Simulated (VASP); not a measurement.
Runs of VASP 6.6.1 on Al. The structure is that of space group Im-3m (No. 229), or close to it. The cells are those of the table. 

| cell | gap on the mesh (eV) | pressure (GPa) |
| --- | --- | --- |
| a = 2.560 Å, angles 109.5°, 1 atom | none | (a) |
| a = 2.709 Å, angles 110.6, 110.6, 107.3°, 1 atom | none | 7.1 |
| a = 2.746 Å, angles 108.4, 108.4, 111.7°, 1 atom | none | 3.3 |
| a = 2.671 Å, angles 109.5°, 1 atom | none | 11.7 |

Alike in all rows: task single point; level PBEsol; potentials or basis VASP PAW PBE potentials, release 64 (Al); no spin polarisation; k mesh 26 × 26 × 26; cutoff (eV) 500; smearing gaussian 0.15 eV.

Task: Estimate the missing entries.

Result: (a) 31.2.

Caveats: the cell stands under pressure; the PAW data sets were made with another functional, which shifts forces and pressure a little.

A gap of «none» marks levels without a gap at the run's occupations.

Time and hardware: 4 timed runs behind this (PBEsol single point) took 28 to 83 s of wall time each, on one MPI rank of Intel Xeon (Emerald Rapids) or Intel Xeon 8481C. Launch command: `mpirun -np 1 vasp_std > vasp.out`. The hosts were shared, so the times are rough.
